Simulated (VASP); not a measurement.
## Ca2SeO: single point with PBE

Crystal: Ca2SeO.

```
O Se Ca
1.0
     1.88463    1.08809    6.29203
    -1.88463    1.08809    6.29203
     0.00000   -2.17618    6.29203
O Se Ca
1 1 2
Direct
  0.00000 0.00000 0.00000
  0.50000 0.50000 0.50000
  0.26397 0.26397 0.26397
  0.73603 0.73603 0.73603
```

```yaml
Program: VASP 6.6.1
Task: single point
Functional: PBE
Potentials_or_basis: VASP PAW PBE potentials, release 64 (O, Se, Ca_sv)
Cutoff: 600 eV
k_mesh: 6 × 6 × 6
Occupations: gaussian, width 0.01 eV
Spin: no spin polarisation
Dipole_correction: no
Further_INCAR_settings: ALGO = Normal; EDIFF = 1e-06; NBANDS = 24
```

```yaml
Pressure: 1.5 GPa
Largest_force: 0.024 eV/Å
Band_gap_on_the_k_mesh: 1.68 eV (least direct gap 2.21 eV)
```

Forces in eV/Å, atoms in the order of the input:
```
O    0.000  0.000  0.000
Se   0.000  0.000  0.000
Ca   0.000  0.000 -0.024
Ca   0.000  0.000  0.024
```

Stress tensor (GPa, compression positive):
```
1.36 0.00 0.00
0.00 1.36 0.00
0.00 0.00 1.69
```

Levels at points of the mesh, in eV from the valence-band top:
```csv
k point,band 12,band 13,band 14,band 15,band 16,band 17,band 18,band 19,band 20,band 21
"(0.00, 0.00, 0.00)",-2.60,-2.60,-1.16,0.00,0.00,2.21,3.73,3.73,3.93,4.69
"(0.50, 0.00, 0.00)",-3.31,-2.56,-2.47,-2.19,-0.92,2.86,3.27,4.58,5.23,5.71
"(0.50, 0.50, 0.00)",-3.03,-2.58,-2.23,-1.71,-0.88,1.68,4.65,4.86,5.39,5.43
"(0.50, 0.50, 0.50)",-2.85,-2.53,-2.53,-0.22,-0.22,3.16,3.87,4.25,4.25,4.90
```

It took 3.6 min on 1 thread of Intel(R) Xeon(R) Processor (Emerald Rapids), on a shared host, peak memory 0.42 GiB.

A k mesh can miss the band edges.
